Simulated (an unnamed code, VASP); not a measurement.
## Two plane-wave programs on WS2

```
W S
1.0
     3.05310    0.00000    0.00000
    -1.52655    2.75423    0.00000
     0.00000    0.00000   30.83257
W S
1 2
Direct
  0.33474 0.66947 0.29190
  0.66597 0.33193 0.34319
  0.66597 0.33193 0.24061
```

Change from the starting cell: uniaxial_x strain -4.0%.

Alike in both runs: task single point; functional r2SCAN; k mesh 12 × 12 × 1; no spin polarisation.

|  | VASP | unnamed code |
| --- | --- | --- |
| version | VASP 6.6.1 | unnamed code |
| potentials or method | VASP PAW PBE potentials, release 64 (W_sv, S) | plane waves, PAW |
| plane-wave cutoff (eV) | 520 | 500 |
| occupations | gaussian, width 0.01 eV | fixed |
| valence electrons in the cell | 26 | 26 |

```csv
,VASP,unnamed code,unnamed code less VASP
gap on the k mesh at the Fermi level (eV),2.08,2.08,+0.007
rms of the force components (eV/Å),0.012,0.001,-0.0113
```

VASP's potentials were made for PBE, not for r2SCAN. Atom by atom the forces differ by 0.012 eV/Å (rms over components).

Spin-orbit coupling is off throughout.

Cost of the runs:

|  | VASP | unnamed code |
| --- | --- | --- |
| wall time | not given | 20 s |
| run on | 1 core | 2 threads |
| processor | AMD EPYC 9R45 (Zen 5) | AMD EPYC 7R13 (Zen 3) |
| launch command | `mpirun -np 1 vasp_std > vasp.out` | `dft run input.yaml --threads 2 --pin off --max-ram 20275MiB --backend cpu --events-out ev --progress --plain --runs-dir out` |

Each time is that of a single run on a host shared with other jobs, which can slow it. A time includes anything else that the run computed. The unnamed code was a development build.
